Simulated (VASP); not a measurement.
# WS2 (R3m) in VASP: settings compared

The runs below take WS2 through single point, relaxation of shape and atoms at fixed volume, with PBE+D4, r2SCAN, PBE+D3(BJ).

Program: VASP 6.6.1. These are calculated values, not measurements. Logs are shortened: lines on timing, memory, paths and dates and some standing lists are left out, and cuts for length are marked.

## Step 1: The cell of the first run

The structure is trigonal, space group R3m (No. 160). The conventional cell has a = 3.157 Å, b = 3.157 Å, c = 18.118 Å, α = 90.00°, β = 90.00°, γ = 120.00°. Within 3.2 Å of W (site symmetry 3m) lie 6 S at 2.41 Å and 6 W at 3.16 Å. Within 3.2 Å of S (site symmetry 3m) lie 3 W at 2.41 Å and 7 S at 3.15 to 3.16 Å. S (site symmetry 3m) has 3 W at 2.41 Å and 7 S at 3.15 to 3.16 Å within 3.2 Å.

## Step 2: Single point, PBE+D4

Input file INCAR:

```
  ALGO = Normal
  EDIFF = 1E-6
  ENCUT = 500
  GGA = PE
  GGA_COMPAT = False
  ISIF = 2
  ISMEAR = 0
  IVDW = 13
  LASPH = True
  LCHARG = True
  LELF = True
  LREAL = False
  LVHAR = True
  LWAVE = False
  NBANDS = 20
  NELM = 120
  PREC = Accurate
  SIGMA = 0.02
```

Input file KPOINTS:

```
k-points
0
Gamma
  12 12 12
```

Input file POSCAR:

```
WS2
1.0
    1.5786015499      0.9114060298      6.0393062445
   -1.5786015499      0.9114060298      6.0393062445
    0.0000000000     -1.8228120595      6.0393062445
W S
1 2
Direct
    0.0006554627      0.0006554627      0.0006554627
    0.2472223804      0.2472223804      0.2472223804
    0.4208221569      0.4208221569      0.4208221569
```

Potentials or basis: VASP PAW PBE potentials, release 64 (W_sv, S).

Launch:

```
$ cat potpaw_PBE.64/W_sv/POTCAR potpaw_PBE.64/S/POTCAR > POTCAR
$ mpirun -np 1 vasp_std > vasp.out
```

OUTCAR:

```text
EDIFF = 1E-6
   ENCUT = 500
   GGA = PE
   ISIF = 2
   ISMEAR = 0
   IVDW = 13
   LASPH = True
   LREAL = False
   NELM = 120
   PREC = Accurate

 ion  position               nearest neighbor table
   1  0.001  0.001  0.001-   2 2.41   2 2.41   2 2.41   3 2.41   3 2.41   3 2.41
   2  0.247  0.247  0.247-   1 2.41   1 2.41   1 2.41
   3  0.421  0.421  0.421-   1 2.41   1 2.41   1 2.41

  LATTYP: Found a trigonal (rhomboedric) cell.
 ALAT       =     6.3083962874
 COS(alpha) =     0.8747617154

  Lattice vectors:

 A1 = (   1.5786015499,   0.9114060298,   6.0393062445)
 A2 = (  -1.5786015499,   0.9114060298,   6.0393062445)
 A3 = (   0.0000000000,  -1.8228120595,   6.0393062445)

Analysis of symmetry for initial positions (statically):
=====================================================================
 Subroutine PRICEL returns:
 Original cell was already a primitive cell.

 Routine SETGRP: Setting up the symmetry group for a
 trigonal (rhombohedral) supercell.

 Subroutine GETGRP returns: Found  6 space group operations
 (whereof  6 operations were pure point group operations)
 out of a pool of 12 trial point group operations.

The static configuration has the point symmetry C_3v.

Analysis of symmetry for dynamics (positions and initial velocities):
=====================================================================
 Subroutine PRICEL returns:
 Original cell was already a primitive cell.

 Routine SETGRP: Setting up the symmetry group for a
 trigonal (rhombohedral) supercell.

 Subroutine GETGRP returns: Found  6 space group operations
 (whereof  6 operations were pure point group operations)
 out of a pool of 12 trial point group operations.

The dynamic configuration has the point symmetry C_3v.

 Subroutine INISYM returns: Found  6 space group operations
 (whereof  6 operations are pure point group operations),
 and found     1 'primitive' translations

----------------------------------------------------------------------------------------

                                     Primitive cell

  volume of cell :      52.1342

  direct lattice vectors                    reciprocal lattice vectors
     1.578601550  0.911406030  6.039306244     0.316736038  0.182867637  0.055193978
    -1.578601550  0.911406030  6.039306244    -0.316736038  0.182867637  0.055193978
     0.000000000 -1.822812059  6.039306244     0.000000000 -0.365735273  0.055193978

  length of vectors
     6.308396287  6.308396287  6.308396287     0.369876554  0.369876554  0.369876554

  position of ions in fractional coordinates (direct lattice)
     0.000655463  0.000655463  0.000655463
     0.247222380  0.247222380  0.247222380
     0.420822157  0.420822157  0.420822157

  ion indices of the primitive-cell ions
   primitive index   ion index
                 1           1
                 2           2
                 3           3

----------------------------------------------------------------------------------------

 KPOINTS: k-points

Automatic generation of k-mesh.
 Grid dimensions read from file:
 generate k-points for:   12   12   12

 Generating k-lattice:

  Cartesian coordinates                     Fractional coordinates (reciprocal lattice)
     0.026394670  0.015238970  0.004599498     0.083333333 -0.000000000 -0.000000000
    -0.026394670  0.015238970  0.004599498    -0.000000000  0.083333333 -0.000000000
     0.000000000 -0.030477939  0.004599498     0.000000000  0.000000000  0.083333333

  Length of vectors
     0.030823046  0.030823046  0.030823046

  Shift w.r.t. Gamma in fractional coordinates (k-lattice)
     0.000000000  0.000000000  0.000000000

 Subroutine IBZKPT returns following result:
 ===========================================

 Found    189 irreducible k-points:

 Following reciprocal coordinates:
            Coordinates               Weight
  0.000000  0.000000  0.000000      1.000000
  0.083333  0.000000  0.000000      6.000000
  0.166667 -0.000000  0.000000      6.000000
  0.250000  0.000000 -0.000000      6.000000
  0.333333 -0.000000  0.000000      6.000000
  0.416667 -0.000000  0.000000      6.000000
[... 16 lines left out ...]
  0.500000  0.166667  0.000000     12.000000
 -0.416667  0.166667  0.000000     12.000000
 [... further k-points ...]
   k-points           NKPTS =    189   k-points in BZ     NKDIM =    189   number of bands    NBANDS=     20
   number of dos      NEDOS =    301   number of ions     NIONS =      3
   total plane-waves  NPLWV = 110592
   dimension x,y,z NGX =    48 NGY =   48 NGZ =   48
   dimension x,y,z NGXF=    96 NGYF=   96 NGZF=   96
   ions per type =               1   2
   NGX,Y,Z   is equivalent  to a cutoff of  12.65, 12.65, 12.65 a.u.
   NGXF,Y,Z  is equivalent  to a cutoff of  25.30, 25.30, 25.30 a.u.
 SYSTEM =  unknown system
   PREC   = accura    normal or accurate (medium, high low for compatibility)
   ISTART =      0    job   : 0-new  1-cont  2-samecut
   ICHARG =      2    charge: 1-file 2-atom 10-const
   ISPIN  =      1    spin polarized calculation?
   LNONCOLLINEAR =      F non collinear calculations
   LSORBIT =      F    spin-orbit coupling
   LASPH  =      T    aspherical Exc in radial PAW
   ENCUT  =  500.0 eV  36.75 Ry    6.06 a.u.  11.50 11.50 11.50*2*pi/ulx,y,z
   NELM   =    120;   NELMIN=  2; NELMDL= -5     # of ELM steps
   EDIFF  = 0.1E-05   stopping-criterion for ELM
   LREAL  =      F    real-space projection
   EDIFFG = 0.1E-04   stopping-criterion for IOM
   NSW    =      0    number of steps for IOM
   IBRION =     -1    ionic relax: 0-MD 1-quasi-New 2-CG
   NFREE  =      0    steps in history (QN), initial steepest desc. (CG)
   ISIF   =      2    stress and relaxation
   ISYM   =      2    0-nonsym 1-usesym 2-fastsym
   POTIM  = 0.5000    time-step for ionic-motion
   TEBEG  =    0.0;   TEEND  =   0.0 temperature during run
   PSTRESS=    0.0 pullay stress
   NELECT =      26.0000    total number of electrons
   NUPDOWN=      -1.0000    fix difference up-down
   EMIN   =  10.00;   EMAX   =-10.00  energy-range for DOS
   EFERMI =   0.00;   METHOD = LEGACY
   ISMEAR =     0;   SIGMA  =   0.02  broadening in eV -4-tet -1-fermi 0-gaus
   EFERMI_NEDOS =   21; number of points for ismear=-14 and -15
   IALGO  =     38    algorithm
   IMIX   =      4    mixing-type and parameters
     AMIX     =   0.40;   BMIX     =  1.00
     AMIX_MAG =   1.60;   BMIX_MAG =  1.00
  volume/ion in A,a.u.               =      17.38       117.27
  Fermi-wavevector in a.u.,A,eV,Ry     =   1.298250  2.453337 22.931985  1.685453
  Thomas-Fermi vector in A             =   2.429591
   LORBIT       =      0    0 simple, 1 ext, 2 COOP (PROOUT), +10 PAW based schemes
   GGA     = PE    functional components
   LHFCALC =     F    Hartree Fock is set to
   AEXX    =    0.0000 exact exchange contribution
   IVDW    =    13    specifies the selected vdW correction
   LEPSILON=     F    determine dielectric tensor
   LRPA    =     F    only Hartree local field effects (RPA)
 non-spin polarized calculation
 Gauss-broadening in eV      SIGMA  =   0.02
  energy-cutoff  :      500.00
  volume of cell :       52.13
 maximum number of plane-waves:      1346
 NGX is ok and might be reduce to    48
   NGX = 23   NGY = 23   NGZ = 23

 number of electron      25.9999999 magnetization

 Free energy of the ion-electron system (eV)
  ---------------------------------------------------
  ext. energy  EPLUGINS =         0.00000000
  ---------------------------------------------------
  free energy    TOTEN  =       -23.58792525 eV

  energy without entropy =      -23.58792525  energy(sigma->0) =      -23.58792525

 E-fermi :   7.9600     XC(G=0): -11.1012

 val. band max:        7.8281853314   @ k =   0.5000   0.5000   0.5000
 cond. band min:       8.7606180575   @ k =  -0.1667   0.1667   0.0000
 fundamental gap:      0.9324327262
 Fermi energy:         7.9599735486

 k-point     1 :       0.0000    0.0000    0.0000
  band No.  band energies     occupation
      1     -66.8763      2.00000
      2     -31.1347      2.00000
      3     -30.9568      2.00000
      4     -30.9568      2.00000
      5      -7.9192      2.00000
      6      -5.8615      2.00000
[... 12 lines left out ...]
     19      15.5160      0.00000
     20      16.6702      0.00000

 k-point     2 :       0.0833    0.0000    0.0000
  band No.  band energies     occupation
      1     -66.8751      2.00000
      2     -31.1302      2.00000
      3     -30.9816      2.00000
      4     -30.9625      2.00000
      5      -7.7995      2.00000
      6      -5.8287      2.00000
[... 12 lines left out ...]
     19      15.9800      0.00000
     20      16.6105      0.00000

 k-point     3 :       0.1667   -0.0000    0.0000
  band No.  band energies     occupation
      1     -66.8716      2.00000
      2     -31.1180      2.00000
      3     -31.0488      2.00000
      4     -30.9782      2.00000
      5      -7.4571      2.00000
      6      -5.7347      2.00000
[... 12 lines left out ...]
     19      16.2080      0.00000
     20      16.8698      0.00000

 k-point     4 :       0.2500    0.0000   -0.0000
  band No.  band energies     occupation
      1     -66.8669      2.00000
      2     -31.1394      2.00000
      3     -31.1012      2.00000
      4     -30.9995      2.00000
      5      -6.9436      2.00000
      6      -5.5946      2.00000
[... 429 lines left out ...]
 k-point    23 :       0.5000    0.1667    0.0000
  band No.  band energies     occupation
      1     -66.8576      2.00000
      2     -31.2718      2.00000
      3     -31.0886      2.00000
      4     -31.0676      2.00000
      5      -5.6371      2.00000
      6      -5.2728      2.00000
[... 12 lines left out ...]
     19      15.7309      0.00000
     20      16.1394      0.00000

 k-point    24 :      -0.4167    0.1667    0.0000
  band No.  band energies     occupation
      1     -66.8565      2.00000
      2     -31.2873      2.00000
      3     -31.0984      2.00000
      4     -31.0637      2.00000
      5      -5.4615      2.00000
      6      -5.2121      2.00000
[... 12 lines left out ...]
     19      15.9466      0.00000
     20      16.0774      0.00000

 [... further k-points ...]

------------------------ aborting loop because EDIFF is reached ----------------------------------------

  DFT-D4 for vdW energy calculation

  Edisp (eV):   -1.35495

  FORCE on cell =-STRESS in cart. coord.  units (eV):
  Direction    XX          YY          ZZ          XY          YZ          ZX
  --------------------------------------------------------------------------------------
  -------------------------------------------------------------------------------------
  Total       0.06542     0.06542     0.09402     0.00000     0.00000     0.00000
  in kB       2.01040     2.01040     2.88927     0.00000     0.00000     0.00000
  external pressure =        2.30 kB  Pullay stress =        0.00 kB

 VOLUME and BASIS-vectors are now :
 -----------------------------------------------------------------------------
  energy-cutoff  :      500.00
  volume of cell :       52.13
      direct lattice vectors                 reciprocal lattice vectors
     1.578601550  0.911406030  6.039306244     0.316736038  0.182867637  0.055193978
    -1.578601550  0.911406030  6.039306244    -0.316736038  0.182867637  0.055193978
     0.000000000 -1.822812059  6.039306244     0.000000000 -0.365735273  0.055193978

 POSITION                                       TOTAL-FORCE (eV/Angst)
 -----------------------------------------------------------------------------------
      0.00000      0.00000      0.01188         0.000000     -0.000000     -0.002280
      0.00000      0.00000      4.47915         0.000000     -0.000000     -0.005516
      0.00000      0.00000      7.62442         0.000000      0.000000      0.007796
 -----------------------------------------------------------------------------------
    total drift:                               -0.000000     -0.000000      0.000179

  FREE ENERGIE OF THE ION-ELECTRON SYSTEM (eV)
  ---------------------------------------------------
  free  energy   TOTEN  =       -24.9428767249 eV

  energy  without entropy=      -24.9428767249  energy(sigma->0) =      -24.94287672
```

Run time: 14 min. Hardware: 1 thread of AMD EPYC 7R43 (Zen 3), shared host; peak memory 0.38 GiB.

Results:

```
Free energy                : -24.9429 eV
Pressure                   : 0.2 GPa
Largest force              : 0.008 eV/Å
Band gap on the k mesh     : 0.93 eV (least direct gap 1.92 eV)
Dispersion energy per atom : -0.452 eV
```

Forces in eV/Å, atoms in the order of the input:
```
W    0.000  0.000 -0.002
S    0.000  0.000 -0.006
S    0.000  0.000  0.008
```

Levels at points of the mesh, in eV from the valence-band top:
```tsv
k point	band 11	band 12	band 13	band 14	band 15	band 16
(0.00, 0.00, 0.00)	-2.33	-1.43	-1.34	2.13	2.13	2.44
(0.50, 0.00, 0.00)	-2.63	-1.84	-1.79	2.27	2.52	3.60
(0.50, 0.50, 0.00)	-3.32	-2.11	-1.62	2.22	2.69	3.14
(0.50, 0.50, 0.50)	-2.28	-2.28	0.00	2.21	2.21	2.30
```

Caveat: spin-orbit coupling is left out, which moves the levels of the heavy elements. Expect the measured gap to be larger: semilocal functionals such as PBE lack the derivative discontinuity.

## Step 3: Single point, r2SCAN

POSCAR is that of step 2.

Input file INCAR.step1:

```
SYSTEM = WS2
PREC = Accurate
ENCUT = 550
ISMEAR = 0
SIGMA = 0.02
LREAL = .False.
LASPH = .True.
NELM = 120
NBANDS = 20
GGA = PE
ALGO = Normal
EDIFF = 1E-5
LWAVE = .True.
LCHARG = .False.
GGA_COMPAT = .False.
```

Input file INCAR.step2:

```
SYSTEM = WS2
PREC = Accurate
ENCUT = 550
EDIFF = 1E-6
ISMEAR = 0
SIGMA = 0.02
LREAL = .False.
LASPH = .True.
NELM = 120
ALGO = Normal
ISIF = 2
LWAVE = .False.
LCHARG = .False.
METAGGA = R2SCAN
LMIXTAU = .True.
NBANDS = 20
ISTART = 1
GGA_COMPAT = .False.
```

Input file KPOINTS:

```
regular mesh
0
Gamma
  12 12 12
  0 0 0
```

Potentials or basis: VASP PAW PBE potentials, release 64 (W_sv, S).

Launch:

```
$ cat potpaw_PBE.64/W_sv/POTCAR potpaw_PBE.64/S/POTCAR > POTCAR
$ cp INCAR.step1 INCAR
$ mpirun -np 1 vasp_std > vasp.out
$ cp INCAR.step2 INCAR
$ mpirun -np 1 vasp_std > vasp.out
```

Run time: 53 min. Hardware: 1 thread of AMD EPYC 7R43 (Zen 3), shared host; peak memory 0.44 GiB.

Results (log left out):

| Item | Value |
| --- | --- |
| Free energy | -70.0284 eV |
| Pressure | 2.5 GPa |
| Largest force | 0.267 eV/Å |
| Band gap on the k mesh | 1.04 eV (least direct gap 2.05 eV) |

Forces on the atoms (eV/Å):
```
W    0.000  0.000 -0.004
S    0.000  0.000  0.267
S    0.000  0.000 -0.263
```

Stress tensor (GPa, compression positive):
```
2.98 0.00 0.00
0.00 2.98 0.00
0.00 0.00 1.42
```

Levels at points of the mesh, in eV from the valence-band top:
| k point | band 11 | band 12 | band 13 | band 14 | band 15 | band 16 |
| --- | --- | --- | --- | --- | --- | --- |
| (0.00, 0.00, 0.00) | -2.49 | -1.55 | -1.38 | 2.27 | 2.27 | 2.56 |
| (0.50, 0.00, 0.00) | -2.80 | -2.00 | -1.89 | 2.39 | 2.65 | 3.89 |
| (0.50, 0.50, 0.00) | -3.51 | -2.28 | -1.71 | 2.33 | 2.83 | 3.39 |
| (0.50, 0.50, 0.50) | -2.44 | -2.44 | 0.00 | 2.33 | 2.33 | 2.44 |

Caveat: the PAW data sets were made with another functional, which shifts forces and pressure a little; spin-orbit coupling is left out, which moves the levels of the heavy elements. A k mesh can miss the band edges.

(Part 1 of 2 ends here.)
